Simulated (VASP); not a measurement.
# CdI2 (P-3m1) in VASP: further runs

Aim: see how the results for CdI2 move with the level of theory and the settings. Levels: PBE, HSE06. Tasks: single point.

Everything below comes from runs of VASP 6.6.1. Logs are shortened: lines on timing, memory, paths and dates and some standing lists are left out, and cuts for length are marked.

## (1) The cell of the first run

The structure is trigonal, space group P-3m1 (No. 164). Conventional cell: a = 4.247 Å, b = 4.247 Å, c = 6.895 Å, α = 90.00°, β = 90.00°, γ = 120.00°. Cd (site symmetry -3m) has 6 I at 2.99 Å within 3.9 Å. Within 3.9 Å of I (site symmetry 3m) lie 3 Cd at 2.99 Å.

## (2) Single point, PBE

The input, INCAR:

```
SYSTEM = CdI2
PREC = Accurate ; ENCUT = 500
EDIFF = 1E-6 ; ISMEAR = 0
SIGMA = 0.01 ; LREAL = .False.
LASPH = .True. ; NELM = 120
ALGO = Normal ; ISIF = 2
LWAVE = .False. ; LCHARG = .False.
GGA = PE ; NBANDS = 20
GGA_COMPAT = .False.
```

The input, KPOINTS:

```
regular mesh
0
Gamma
  6 6 2
  0 0 0
```

The input, POSCAR:

```
CdI2
1.0
    4.2470087423      0.0000000000      0.0000000000
   -2.1235043712      3.6780174609      0.0000000000
    0.0000000000      0.0000000000      6.8950252021
Cd I
1 2
Direct
    0.0000000000      0.0000000000      0.0000000000
    0.3333333333      0.6666666667      0.2493934706
    0.6666666667      0.3333333333      0.7506065294
```

Potentials or basis: VASP PAW PBE potentials, release 64 (Cd, I).

Launch:

```
$ cat potpaw_PBE.64/Cd/POTCAR potpaw_PBE.64/I/POTCAR > POTCAR
$ mpirun -np 1 vasp_std > vasp.out
```

OUTCAR:

```text
SYSTEM = CdI2
   PREC = Accurate
   ENCUT = 500
   EDIFF = 1E-6
   ISMEAR = 0
   LREAL = .False.
   LASPH = .True.
   NELM = 120
   ISIF = 2
   GGA = PE

 ion  position               nearest neighbor table
   1  0.000  0.000  0.000-   2 2.99   3 2.99   3 2.99   2 2.99   3 2.99   2 2.99
   2  0.333  0.667  0.249-   1 2.99   1 2.99   1 2.99
   3  0.667  0.333  0.751-   1 2.99   1 2.99   1 2.99

  LATTYP: Found a hexagonal cell.
 ALAT       =     4.2470087423
 C/A-ratio  =     1.6235015326

  Lattice vectors:

 A1 = (   4.2470087423,   0.0000000000,   0.0000000000)
 A2 = (  -2.1235043712,   3.6780174609,   0.0000000000)
 A3 = (   0.0000000000,   0.0000000000,   6.8950252021)

Analysis of symmetry for initial positions (statically):
=====================================================================
 Subroutine PRICEL returns:
 Original cell was already a primitive cell.

 Routine SETGRP: Setting up the symmetry group for a
 hexagonal supercell.

 Subroutine GETGRP returns: Found 12 space group operations
 (whereof 12 operations were pure point group operations)
 out of a pool of 24 trial point group operations.

The static configuration has the point symmetry D_3d.

Analysis of symmetry for dynamics (positions and initial velocities):
=====================================================================
 Subroutine PRICEL returns:
 Original cell was already a primitive cell.

 Routine SETGRP: Setting up the symmetry group for a
 hexagonal supercell.

 Subroutine GETGRP returns: Found 12 space group operations
 (whereof 12 operations were pure point group operations)
 out of a pool of 24 trial point group operations.

The dynamic configuration has the point symmetry D_3d.

 Subroutine INISYM returns: Found 12 space group operations
 (whereof 12 operations are pure point group operations),
 and found     1 'primitive' translations

----------------------------------------------------------------------------------------

                                     Primitive cell

  volume of cell :     107.7042

  direct lattice vectors                    reciprocal lattice vectors
     4.247008742  0.000000000  0.000000000     0.235459840  0.135942802  0.000000000
    -2.123504371  3.678017461  0.000000000     0.000000000  0.271885604  0.000000000
     0.000000000  0.000000000  6.895025202     0.000000000  0.000000000  0.145032102

  length of vectors
     4.247008742  4.247008742  6.895025202     0.271885604  0.271885604  0.145032102

  position of ions in fractional coordinates (direct lattice)
     0.000000000  0.000000000  0.000000000
     0.333333333  0.666666667  0.249393471
     0.666666667  0.333333333  0.750606529

  ion indices of the primitive-cell ions
   primitive index   ion index
                 1           1
                 2           2
                 3           3

----------------------------------------------------------------------------------------

 KPOINTS: regular mesh

Automatic generation of k-mesh.
 Grid dimensions read from file:
 generate k-points for:    6    6    2

 Generating k-lattice:

  Cartesian coordinates                     Fractional coordinates (reciprocal lattice)
     0.039243307  0.022657134  0.000000000     0.166666667  0.000000000  0.000000000
     0.000000000  0.045314267  0.000000000     0.000000000  0.166666667  0.000000000
     0.000000000  0.000000000  0.072516051     0.000000000  0.000000000  0.500000000

  Length of vectors
     0.045314267  0.045314267  0.072516051

  Shift w.r.t. Gamma in fractional coordinates (k-lattice)
     0.000000000  0.000000000  0.000000000

 Subroutine IBZKPT returns following result:
 ===========================================

 Found     14 irreducible k-points:

 Following reciprocal coordinates:
            Coordinates               Weight
  0.000000  0.000000  0.000000      1.000000
  0.166667  0.000000  0.000000      6.000000
  0.333333  0.000000  0.000000      6.000000
  0.500000 -0.000000  0.000000      3.000000
  0.166667  0.166667  0.000000      6.000000
  0.333333  0.166667  0.000000     12.000000
  0.333333  0.333333  0.000000      2.000000
  0.000000  0.000000  0.500000      1.000000
  0.166667  0.000000  0.500000      6.000000
  0.333333  0.000000  0.500000      6.000000
  0.500000 -0.000000  0.500000      3.000000
  0.166667  0.166667  0.500000      6.000000
  0.333333  0.166667  0.500000     12.000000
  0.333333  0.333333  0.500000      2.000000
   k-points           NKPTS =     14   k-points in BZ     NKDIM =     14   number of bands    NBANDS=     20
   number of dos      NEDOS =    301   number of ions     NIONS =      3
   total plane-waves  NPLWV =  51200
   dimension x,y,z NGX =    32 NGY =   32 NGZ =   50
   dimension x,y,z NGXF=    64 NGYF=   64 NGZF=  100
   ions per type =               1   2
   NGX,Y,Z   is equivalent  to a cutoff of  12.53, 12.53, 12.06 a.u.
   NGXF,Y,Z  is equivalent  to a cutoff of  25.05, 25.05, 24.11 a.u.
 SYSTEM =  CdI2
   PREC   = accura    normal or accurate (medium, high low for compatibility)
   ISTART =      0    job   : 0-new  1-cont  2-samecut
   ICHARG =      2    charge: 1-file 2-atom 10-const
   ISPIN  =      1    spin polarized calculation?
   LNONCOLLINEAR =      F non collinear calculations
   LSORBIT =      F    spin-orbit coupling
   LASPH  =      T    aspherical Exc in radial PAW
   ENCUT  =  500.0 eV  36.75 Ry    6.06 a.u.   7.74  7.74 12.57*2*pi/ulx,y,z
   NELM   =    120;   NELMIN=  2; NELMDL= -5     # of ELM steps
   EDIFF  = 0.1E-05   stopping-criterion for ELM
   LREAL  =      F    real-space projection
   EDIFFG = 0.1E-04   stopping-criterion for IOM
   NSW    =      0    number of steps for IOM
   IBRION =     -1    ionic relax: 0-MD 1-quasi-New 2-CG
   NFREE  =      0    steps in history (QN), initial steepest desc. (CG)
   ISIF   =      2    stress and relaxation
   ISYM   =      2    0-nonsym 1-usesym 2-fastsym
   POTIM  = 0.5000    time-step for ionic-motion
   TEBEG  =    0.0;   TEEND  =   0.0 temperature during run
   PSTRESS=    0.0 pullay stress
   NELECT =      26.0000    total number of electrons
   NUPDOWN=      -1.0000    fix difference up-down
   EMIN   =  10.00;   EMAX   =-10.00  energy-range for DOS
   EFERMI =   0.00;   METHOD = LEGACY
   ISMEAR =     0;   SIGMA  =   0.01  broadening in eV -4-tet -1-fermi 0-gaus
   EFERMI_NEDOS =   21; number of points for ismear=-14 and -15
   IALGO  =     38    algorithm
   IMIX   =      4    mixing-type and parameters
     AMIX     =   0.40;   BMIX     =  1.00
     AMIX_MAG =   1.60;   BMIX_MAG =  1.00
  volume/ion in A,a.u.               =      35.90       242.27
  Fermi-wavevector in a.u.,A,eV,Ry     =   1.019346  1.926285 14.137359  1.039067
  Thomas-Fermi vector in A             =   2.152855
   LORBIT       =      0    0 simple, 1 ext, 2 COOP (PROOUT), +10 PAW based schemes
   GGA     = PE    functional components
   LHFCALC =     F    Hartree Fock is set to
   AEXX    =    0.0000 exact exchange contribution
   IVDW    =     0    specifies the selected vdW correction
   LEPSILON=     F    determine dielectric tensor
   LRPA    =     F    only Hartree local field effects (RPA)
 non-spin polarized calculation
 Gauss-broadening in eV      SIGMA  =   0.01
  energy-cutoff  :      500.00
  volume of cell :      107.70
 maximum number of plane-waves:      2786
 NGX is ok and might be reduce to    32

 number of electron      25.9999997 magnetization

 Free energy of the ion-electron system (eV)
  ---------------------------------------------------
  ext. energy  EPLUGINS =         0.00000000
  ---------------------------------------------------
  free energy    TOTEN  =        -5.49414471 eV

  energy without entropy =       -5.49414471  energy(sigma->0) =       -5.49414471

 E-fermi :   2.0642     XC(G=0):  -8.5413

 val. band max:        1.9555117903   @ k =   0.0000   0.0000   0.5000
 cond. band min:       4.3249142954   @ k =   0.5000  -0.0000   0.5000
 fundamental gap:      2.3694025051
 Fermi energy:         2.0642158471

 k-point     1 :       0.0000    0.0000    0.0000
  band No.  band energies     occupation
      1     -10.1353      2.00000
      2      -9.4435      2.00000
      3      -5.6208      2.00000
      4      -5.6208      2.00000
      5      -5.5063      2.00000
      6      -5.4251      2.00000
[... 12 lines left out ...]
     19      11.0092      0.00000
     20      11.1224      0.00000

 k-point     2 :       0.1667    0.0000    0.0000
  band No.  band energies     occupation
      1     -10.0032      2.00000
      2      -9.4245      2.00000
      3      -5.6022      2.00000
      4      -5.5595      2.00000
      5      -5.4782      2.00000
      6      -5.4301      2.00000
[... 12 lines left out ...]
     19      10.1520      0.00000
     20      11.0894      0.00000

 k-point     3 :       0.3333    0.0000    0.0000
  band No.  band energies     occupation
      1      -9.6989      2.00000
      2      -9.3994      2.00000
      3      -5.5835      2.00000
      4      -5.5075      2.00000
      5      -5.4284      2.00000
      6      -5.3890      2.00000
[... 12 lines left out ...]
     19      10.4925      0.00000
     20      11.0982      0.00000

 k-point     4 :       0.5000   -0.0000    0.0000
  band No.  band energies     occupation
      1      -9.4645      2.00000
      2      -9.4516      2.00000
      3      -5.5829      2.00000
      4      -5.5169      2.00000
      5      -5.4172      2.00000
      6      -5.3629      2.00000
[... 199 lines left out ...]
 k-point    13 :       0.3333    0.1667    0.5000
  band No.  band energies     occupation
      1      -9.4848      2.00000
      2      -9.4292      2.00000
      3      -5.5408      2.00000
      4      -5.4892      2.00000
      5      -5.4141      2.00000
      6      -5.3807      2.00000
[... 12 lines left out ...]
     19      10.1772      0.00000
     20      11.3999      0.00000

 k-point    14 :       0.3333    0.3333    0.5000
  band No.  band energies     occupation
      1      -9.4100      2.00000
      2      -9.4100      2.00000
      3      -5.4572      2.00000
      4      -5.4572      2.00000
      5      -5.3969      2.00000
      6      -5.3805      2.00000
[... 12 lines left out ...]
     19      10.9715      0.00000
     20      10.9720      0.00000

------------------------ aborting loop because EDIFF is reached ----------------------------------------

  FORCE on cell =-STRESS in cart. coord.  units (eV):
  Direction    XX          YY          ZZ          XY          YZ          ZX
  --------------------------------------------------------------------------------------
  -------------------------------------------------------------------------------------
  Total        1.1688177      1.1688177      1.0840336     -0.0000000     -0.0000000      0.0000000
  in kB       17.3869966     17.3869966     16.1257719     -0.0000000     -0.0000000      0.0000000
  external PRESSURE =      16.9665884 kB  Pullay stress =       0.0000000 kB

 VOLUME and BASIS-vectors are now :
 -----------------------------------------------------------------------------
  energy-cutoff  :      500.00
  volume of cell :      107.70
      direct lattice vectors                 reciprocal lattice vectors
     4.247008742  0.000000000  0.000000000     0.235459840  0.135942802  0.000000000
    -2.123504371  3.678017461  0.000000000     0.000000000  0.271885604  0.000000000
     0.000000000  0.000000000  6.895025202     0.000000000  0.000000000  0.145032102

 POSITION                                       TOTAL-FORCE (eV/Angst)
 -----------------------------------------------------------------------------------
      0.00000      0.00000      0.00000         0.000000      0.000000      0.000000
     -0.00000      2.45201      1.71957         0.000000      0.000000      0.090182
      2.12350      1.22601      5.17545        -0.000000     -0.000000     -0.090182
 -----------------------------------------------------------------------------------
    total drift:                                0.000000     -0.000000      0.000000

  FREE ENERGIE OF THE ION-ELECTRON SYSTEM (eV)
  ---------------------------------------------------
  free  energy   TOTEN  =        -5.4941447131 eV

  energy  without entropy=       -5.4941447131  energy(sigma->0) =       -5.49414471
```

It took 34 s on 1 thread of Oxide Virtual Turin-like, shared host; peak memory 0.19 GiB.

What came out:

```yaml
Free_energy: -5.4941 eV
Pressure: 1.7 GPa
Largest_force: 0.090 eV/Å
Band_gap_on_the_k_mesh: 2.37 eV (least direct gap 2.61 eV)
```

Forces in eV/Å, atoms in the order of the input:
```
Cd   0.000  0.000  0.000
I    0.000  0.000  0.090
I    0.000  0.000 -0.090
```

Stress tensor (GPa, compression positive):
```
1.74 0.00 0.00
0.00 1.74 0.00
0.00 0.00 1.61
```

Levels at points of the mesh, in eV from the valence-band top:
```
           k point  band 11  band 12  band 13  band 14  band 15  band 16
(0.00, 0.00, 0.00)    -0.14    -0.14    -0.14     2.47     4.48     6.35
(0.50, 0.00, 0.00)    -1.49    -0.69    -0.13     2.66     5.01     5.95
(0.00, 0.00, 0.50)    -0.41     0.00     0.00     3.59     4.52     6.15
(0.50, 0.00, 0.50)    -1.21    -0.49    -0.44     2.37     4.94     5.82
```

Caveat: the k points lie up to 0.46 Å⁻¹ apart; spin-orbit coupling is left out, which moves the levels of the heavy elements; this functional lacks dispersion, which binds layers or chains, so the pressure and a relaxed spacing across them are unreliable.

## (3) Single point, HSE06

POSCAR is that of step 2.

The input, INCAR.step1:

```
ALGO     = Normal         # electronic algorithm
EDIFF    = 1E-5           # SCF threshold, eV
ENCUT    = 400            # plane-wave cutoff, eV
GGA      = PE             # functional
GGA_COMPAT= False        
ISIF     = 2              # what is computed and relaxed
ISMEAR   = 0              # smearing method
LASPH    = True           # aspherical terms in the spheres
LCHARG   = False          # write CHGCAR
LREAL    = False          # projectors in reciprocal space
LWAVE    = True           # write WAVECAR
NBANDS   = 20             # bands
NELM     = 120            # most SCF steps
PREC     = Accurate       # precision mode
SIGMA    = 0.01           # smearing width, eV
```

The input, INCAR.step2:

```
ALGO     = Normal         # electronic algorithm
EDIFF    = 1E-6           # SCF threshold, eV
ENCUT    = 400            # plane-wave cutoff, eV
GGA      = PE             # functional
GGA_COMPAT= False        
HFSCREEN = 0.2079         # screening, 1/A
ISIF     = 2              # what is computed and relaxed
ISMEAR   = 0              # smearing method
ISTART   = 1            
LASPH    = True           # aspherical terms in the spheres
LCHARG   = False          # write CHGCAR
LHFCALC  = True           # exact exchange
LREAL    = False          # projectors in reciprocal space
LWAVE    = False          # write WAVECAR
NBANDS   = 20             # bands
NELM     = 120            # most SCF steps
PREC     = Accurate       # precision mode
PRECFOCK = Normal       
SIGMA    = 0.01           # smearing width, eV
```

The input, KPOINTS:

```
k-points
0
Gamma
  6 6 2
```

Potentials or basis: VASP PAW PBE potentials, release 64 (Cd, I).

Launch:

```
$ cat potpaw_PBE.64/Cd/POTCAR potpaw_PBE.64/I/POTCAR > POTCAR
$ cp INCAR.step1 INCAR
$ mpirun -np 1 vasp_std > vasp.out
$ cp INCAR.step2 INCAR
$ mpirun -np 1 vasp_std > vasp.out
```

OUTCAR:

```text
EDIFF = 1E-6
   ENCUT = 400
   GGA = PE
   HFSCREEN = 0.2079
   ISIF = 2
   ISMEAR = 0
   ISTART = 1
   LASPH = True
   LHFCALC = True
   LREAL = False
   NELM = 120
   PREC = Accurate
   PRECFOCK = Normal

 ion  position               nearest neighbor table
   1  0.000  0.000  0.000-   2 2.99   3 2.99   3 2.99   2 2.99   3 2.99   2 2.99
   2  0.333  0.667  0.249-   1 2.99   1 2.99   1 2.99
   3  0.667  0.333  0.751-   1 2.99   1 2.99   1 2.99

  LATTYP: Found a hexagonal cell.
 ALAT       =     4.2470087423
 C/A-ratio  =     1.6235015326

  Lattice vectors:

 A1 = (   4.2470087423,   0.0000000000,   0.0000000000)
 A2 = (  -2.1235043712,   3.6780174609,   0.0000000000)
 A3 = (   0.0000000000,   0.0000000000,   6.8950252021)

Analysis of symmetry for initial positions (statically):
=====================================================================
 Subroutine PRICEL returns:
 Original cell was already a primitive cell.
[... 164 lines left out ...]
  ext. energy  EPLUGINS =         0.00000000
  ---------------------------------------------------
  free energy    TOTEN  =        -7.07424565 eV

  energy without entropy =       -7.07424565  energy(sigma->0) =       -7.07424565

 E-fermi :   1.3741     XC(G=0):  -7.1335

 val. band max:        1.2891354029   @ k =   0.0000   0.0000   0.5000
 cond. band min:       4.6314110084   @ k =   0.5000  -0.0000   0.5000
 fundamental gap:      3.3422756055
 Fermi energy:         1.3741459794

 k-point     1 :       0.0000    0.0000    0.0000
  band No.  band energies     occupation
      1     -11.8361      2.00000
      2     -11.0572      2.00000
      3      -7.5507      2.00000
      4      -7.5507      2.00000
      5      -7.4072      2.00000
      6      -7.3362      2.00000
[... 311 lines left out ...]
     19      11.3845      0.00000
     20      11.3845      0.00000

------------------------ aborting loop because EDIFF is reached ----------------------------------------

  FORCE on cell =-STRESS in cart. coord.  units (eV):
  Direction    XX          YY          ZZ          XY          YZ          ZX
  --------------------------------------------------------------------------------------
  -------------------------------------------------------------------------------------
  Total        0.4427458      0.4427458      0.3491414     -0.0000000      0.0000000      0.0000000
  in kB        6.5861589      6.5861589      5.1937276     -0.0000000      0.0000000      0.0000000
  external PRESSURE =       6.1220151 kB  Pullay stress =       0.0000000 kB

 VOLUME and BASIS-vectors are now :
 -----------------------------------------------------------------------------
  energy-cutoff  :      400.00
  volume of cell :      107.70
      direct lattice vectors                 reciprocal lattice vectors
     4.247008742  0.000000000  0.000000000     0.235459840  0.135942802  0.000000000
    -2.123504371  3.678017461  0.000000000     0.000000000  0.271885604  0.000000000
     0.000000000  0.000000000  6.895025202     0.000000000  0.000000000  0.145032102

 POSITION                                       TOTAL-FORCE (eV/Angst)
 -----------------------------------------------------------------------------------
      0.00000      0.00000      0.00000         0.000000      0.000000      0.000000
     -0.00000      2.45201      1.71957        -0.000000     -0.000000     -0.063247
      2.12350      1.22601      5.17545         0.000000      0.000000      0.063247
 -----------------------------------------------------------------------------------
    total drift:                               -0.000000     -0.000000     -0.000000

  FREE ENERGIE OF THE ION-ELECTRON SYSTEM (eV)
  ---------------------------------------------------
  free  energy   TOTEN  =        -7.0742456509 eV

  energy  without entropy=       -7.0742456509  energy(sigma->0) =       -7.07424565
```

Wall time 58 min (1 thread of Oxide Virtual Turin-like, shared host); peak memory 0.29 GiB.

What came out:

```yaml
Free_energy: -7.0742 eV
Pressure: 0.6 GPa
Largest_force: 0.063 eV/Å
Band_gap_on_the_k_mesh: 3.34 eV (least direct gap 3.62 eV)
```

Forces on the atoms (eV/Å):
```
Cd   0.000  0.000  0.000
I    0.000  0.000 -0.063
I    0.000  0.000  0.063
```

Caveat: the k points lie up to 0.46 Å⁻¹ apart; the PAW data sets were made with another functional, which shifts forces and pressure a little; spin-orbit coupling is left out, which moves the levels of the heavy elements; this functional lacks dispersion, which binds layers or chains, so the pressure and a relaxed spacing across them are unreliable.
